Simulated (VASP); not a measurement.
# NiO (rocksalt type): single point with PBE

Crystal: NiO (rocksalt type).

```
CELL_PARAMETERS angstrom
0.00000 2.06580 2.06580
2.06580 0.00000 2.06580
2.06580 2.06580 0.00000
ATOMIC_POSITIONS crystal
Ni 0.00000 0.00000 0.00000
O 0.50000 0.50000 0.50000
```

This cell differs from its parent crystal: volume scaled by 0.9405.

| Property | Result |
| --- | --- |
| Program | VASP 6.6.1 |
| Task | single point |
| Functional | PBE |
| Potentials or basis | VASP PAW PBE potentials, release 64 (Ni, O) |
| Cutoff | 520 eV |
| k mesh | 16 × 16 × 16 |
| Occupations | fermi-dirac, width 0.03 eV |
| Spin | collinear spin, ferromagnetic start |
| Starting moments | [1.5, 0.0] μB |
| Dipole correction | no |
| Further INCAR settings | ALGO = Normal; EDIFF = 1e-06; NBANDS = 19 |

The pressure is 11.0 GPa. The net moment is 1.59 μB per cell. The site moments are Ni +1.32; O +0.23 μB. The valence electrons inside the program's atomic spheres are Ni 9.05; O 4.99.

Levels at points of the mesh, in eV from the Fermi level:
Spin up:
```csv
k point,band 6,band 7,band 8,band 9,band 10,band 11,band 12,band 13
"(0.00, 0.00, 0.00)",-3.10,-2.71,-2.71,-2.71,1.67,17.90,19.13,19.13
"(0.50, 0.00, 0.00)",-1.95,-1.41,0.38,0.38,5.61,10.23,14.18,14.18
"(0.50, 0.50, 0.00)",-2.73,-2.12,-1.63,-1.63,6.31,10.72,12.32,16.93
```
Spin down:
| k point | band 3 | band 4 | band 5 | band 6 | band 7 | band 8 | band 9 | band 10 | band 11 | band 12 |
| --- | --- | --- | --- | --- | --- | --- | --- | --- | --- | --- |
| (0.00, 0.00, 0.00) | -2.76 | -2.76 | -1.96 | -1.96 | -1.96 | -0.78 | -0.78 | 1.99 | 17.85 | 19.34 |
| (0.50, 0.00, 0.00) | -5.16 | -5.16 | -1.02 | -1.02 | -0.63 | 2.16 | 2.16 | 5.76 | 10.69 | 14.44 |
| (0.50, 0.50, 0.00) | -4.15 | -4.15 | -3.01 | -0.80 | -0.80 | -0.33 | 0.27 | 6.73 | 11.03 | 12.58 |

Run time: 2.4 min on 1 thread of AMD EPYC 7R43 64-Core Processor (Zen 3) (shared host), peak memory 0.17 GiB.

Caveat: a cell with one magnetic atom can't hold antiferromagnetic order, which such compounds often take; semilocal functionals often make such compounds metallic where correlation or magnetic order opens a gap, which also shifts bond lengths.
